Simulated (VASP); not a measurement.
A run of VASP 6.6.1 is set up as follows.

The input POSCAR:

```
NaF
1.0
    0.0000000000      2.3505298169      2.3505298169
    2.3505298169      0.0000000000      2.3505298169
    2.3505298169      2.3505298169      0.0000000000
Na F
1 1
Direct
    0.0000000000      0.0000000000      0.0000000000
    0.5000000000      0.5000000000      0.5000000000
```

Contents of INCAR.step1:

```
SYSTEM = NaF
  ALGO = Normal
  EDIFF = 1E-5
  ENCUT = 520
  GGA = PE
  ISIF = 2
  ISMEAR = -1
  LASPH = .TRUE.
  LREAL = .FALSE.
  LWAVE = .TRUE.
  NBANDS = 14
  NELM = 80
  PREC = Accurate
  SIGMA = 0.05
```

File INCAR.step2:

```
SYSTEM = NaF
  ALGO = Normal
  EDIFF = 1E-6
  ENCUT = 520
  GGA = PE
  HFSCREEN = 0.2079
  ISIF = 2
  ISMEAR = -1
  ISTART = 1
  LASPH = .TRUE.
  LCHARG = .TRUE.
  LELF = .TRUE.
  LHFCALC = .TRUE.
  LREAL = .FALSE.
  LVHAR = .TRUE.
  LWAVE = .FALSE.
  NBANDS = 14
  NELM = 80
  PREC = Accurate
  PRECFOCK = Normal
  SIGMA = 0.05
```

Contents of KPOINTS:

```
k-points
0
G
  6 6 6
  0 0 0
```

Potentials or basis: VASP PAW PBE potentials, release 64 (Na_pv, F).

Command:

```console
$ cat potpaw_PBE.64/Na_pv/POTCAR potpaw_PBE.64/F/POTCAR > POTCAR
$ cp INCAR.step1 INCAR
$ mpirun -np 1 vasp_std > vasp.out
$ cp INCAR.step2 INCAR
$ mpirun -np 1 vasp_std > vasp.out
```

What does it give for the pressure?

-1.8 GPa.

Estimate the band gap on the k mesh.

8.20 eV.

Caveat: the PAW data sets were made with another functional, which shifts forces and pressure a little.

The HSE06 single point behind this (2 atoms in its input) needed 13 min on one MPI rank of AMD EPYC 7R13 (Zen 3). The host was shared with other jobs.
